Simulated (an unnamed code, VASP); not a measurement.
**One calculation of AlNi2, two programs**

```
CELL_PARAMETERS angstrom
2.65643 -0.00565 -0.29298
-0.01414 4.61716 -0.29756
-0.67403 -0.38307 5.95109
ATOMIC_POSITIONS crystal
Al 0.49968 0.49991 0.99967
Al 0.99968 0.99989 0.99967
Ni 0.83709 0.27932 0.67295
Ni 0.33712 0.77933 0.67295
Ni 0.16319 0.38744 0.32738
Ni 0.66322 0.88744 0.32738
```

Change from the starting cell: cell x2, atoms moved at random (sigma 0.15 Å) and cell strained at random (1.5 %), then relaxed without symmetry.

Alike in both runs: functional PBE; k mesh 8 × 6 × 4; occupations gaussian, width 0.2 eV; no spin polarisation.

The unnamed code relaxed the structure, and its values are those at the end. VASP's run is a single point on that final structure, the one shown.

|  | VASP | unnamed code |
| --- | --- | --- |
| version | VASP 6.6.1 | unnamed code |
| potentials or method | VASP PAW PBE potentials, release 64 (Al, Ni), cutoff 600 eV | scalar-relativistic, plane waves, PAW |
| valence electrons in the cell | 46 | 78 |

The unnamed code gave:

* gap on the k mesh at the Fermi level (eV): none
* pressure (GPa): 0.0
* rms of the force components (eV/Å): 0.002

Q: Which values does VASP return?

A: gap on the k mesh at the Fermi level (eV): none; pressure (GPa): 0.2; rms of the force components (eV/Å): 0.008.

A gap of «none» marks a metal or a gap that the smearing closes. The functional is the same, so the differences come from potentials, cutoffs and numerics. VASP's potentials hold 46 valence electrons a cell and the unnamed code's 78, so a difference there can come from the potentials and not from the codes.

How long it took:

|  | unnamed code | VASP |
| --- | --- | --- |
| wall time | 188 s | not given |
| run on | 1 thread | 1 core |
| processor | Intel Xeon 6975P-C (Granite Rapids) | AMD EPYC 7R13 |
| launch command | `dft run input.yaml --threads 1 --pin off --max-ram 2560MiB --backend cpu --events-out ev --progress --plain --runs-dir out` | `mpirun -np 1 vasp_std > vasp.out` |

Each time is that of a single run on a shared host, so it is rough. The unnamed code's time covers its whole relaxation, of 10 steps. The unnamed code was a development build. These times show the scale of the cost.
